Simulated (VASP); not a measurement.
AlB2As3: single point with PBE

Crystal: AlB2As3.

```xyz
6
Lattice="-2.2647 2.2647 4.4046 2.2647 -2.2647 4.4046 2.2647 2.2647 -4.4046" Properties=species:S:1:pos:R:3 pbc="T T T"
Al    0.0000    0.0000    0.0000
B     0.0000    2.2647    0.0000
B     2.2647    0.0000    0.0000
As    0.0000    2.2647    2.2023
As    2.2647    0.0000    2.2023
As    0.0000    0.0000    4.4046
```

The cell was generated, and may not be a known phase.

```json
{"Program": "VASP 6.6.1", "Task": "single point", "Functional": "PBE", "Potentials or basis": "VASP PAW PBE potentials, release 64 (Al, B, As)", "Cutoff": "520 eV", "k mesh": "12 × 12 × 12", "Occupations": "gaussian, width 0.1 eV", "Spin": "no spin polarisation", "Dipole correction": "no", "Further INCAR settings": "ALGO = Normal; EDIFF = 1e-06; NBANDS = 21"}
```

```yaml
Pressure: 0.2 GPa
Band_gap_on_the_k_mesh: zero (bands 12 and 13 overlap by 1.95 eV)
```

Stress tensor (GPa, compression positive):
```
0.13 0.00 0.00
0.00 0.13 0.00
0.00 0.00 0.28
```

Levels at points of the mesh, in eV from the Fermi level:
| k point | band 9 | band 10 | band 11 | band 12 | band 13 | band 14 | band 15 | band 16 |
| --- | --- | --- | --- | --- | --- | --- | --- | --- |
| (0.00, 0.00, 0.00) | -3.29 | -3.29 | -1.64 | -1.64 | -0.70 | 1.64 | 3.70 | 3.70 |
| (0.50, 0.00, 0.00) | -1.80 | -1.75 | -1.48 | -0.63 | -0.58 | -0.08 | 1.90 | 1.95 |
| (0.50, 0.50, 0.00) | -2.05 | -0.62 | 0.14 | 1.20 | 1.81 | 2.67 | 3.06 | 3.26 |
| (0.50, 0.50, 0.50) | -1.37 | -1.37 | -0.16 | -0.04 | -0.04 | 0.84 | 1.46 | 1.46 |

It took 3.6 min on 1 thread of AMD EPYC 9R45 96-Core Processor (Zen 5) (shared host), peak memory 0.43 GiB.
